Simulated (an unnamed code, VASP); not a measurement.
## PbS in VASP and in the unnamed code

The input INCAR:

```
PREC     = Accurate       # precision mode
ENCUT    = 520            # plane-wave cutoff, eV
EDIFF    = 1E-6           # SCF threshold, eV
ISMEAR   = 0              # smearing method
SIGMA    = 0.01           # smearing width, eV
LREAL    = False          # projectors in reciprocal space
LASPH    = True           # aspherical terms in the spheres
NELM     = 80             # most SCF steps
ALGO     = Normal         # electronic algorithm
ISIF     = 2              # what is computed and relaxed
LWAVE    = False          # write WAVECAR
LCHARG   = True           # write CHGCAR
GGA      = PS             # functional
LELF     = True           # ELF
LVHAR    = True         
NBANDS   = 28             # bands
```

Contents of KPOINTS:

```
regular mesh
0
Gamma
  6 6 4
```

File POSCAR:

```
PbS
1.0
    2.0705643684     -3.5894447216      0.0000000000
    2.0705643684      3.5894447216      0.0000000000
    0.0000000000      0.0000000000      7.6100120583
Pb S
2 2
Direct
    0.0010316600      0.9989683400      0.4867318100
    0.9989683400      0.0010316600      0.9867318100
    0.6671454800      0.3328545200      0.6924681900
    0.3328545200      0.6671454800      0.1924681900
```

Input for the unnamed code:

```yaml
crystal:
  lattice:
    - [2.0705643683883643, -3.58944472159616, 0.0]
    - [2.0705643683883643, 3.58944472159616, 0.0]
    - [0.0, 0.0, 7.610012058303524]
  atoms:
    - { symbol: Pb, position: [0.00103166, 0.99896834, 0.48673181] }
    - { symbol: Pb, position: [0.99896834, 0.00103166, 0.98673181] }
    - { symbol: S, position: [0.66714548, 0.33285452, 0.69246819] }
    - { symbol: S, position: [0.33285452, 0.66714548, 0.19246819] }
basis:
  ecutwfc: 500.0
kpoints:
  mp_grid:
    grid: [6, 6, 4]
hamiltonian:
  xc: pbesol
  pseudopotentials:
    kind: paw
scf:
  occupations:
    method: fixed
output:
  stress: true
```

Alike in both runs: task single point; functional PBEsol; k mesh 6 × 6 × 4; no spin polarisation.

```csv
,VASP,unnamed code
version,VASP 6.6.1,unnamed code
potentials or method,"VASP PAW PBE potentials, release 64 (Pb_d, S), cutoff 520 eV","plane waves, PAW"
occupations,"gaussian, width 0.01 eV",fixed
valence electrons in the cell,40,40
```

|  | VASP | unnamed code | unnamed code less VASP |
| --- | --- | --- | --- |
| pressure (GPa) | -2.7 | -2.7 | +0.04 |
| traceless stress, the component that is largest in VASP (GPa) | -0.25 | -0.25 | 0.000 |

VASP's potentials were made for PBE, not for PBEsol.

Neither program's run includes spin-orbit coupling.
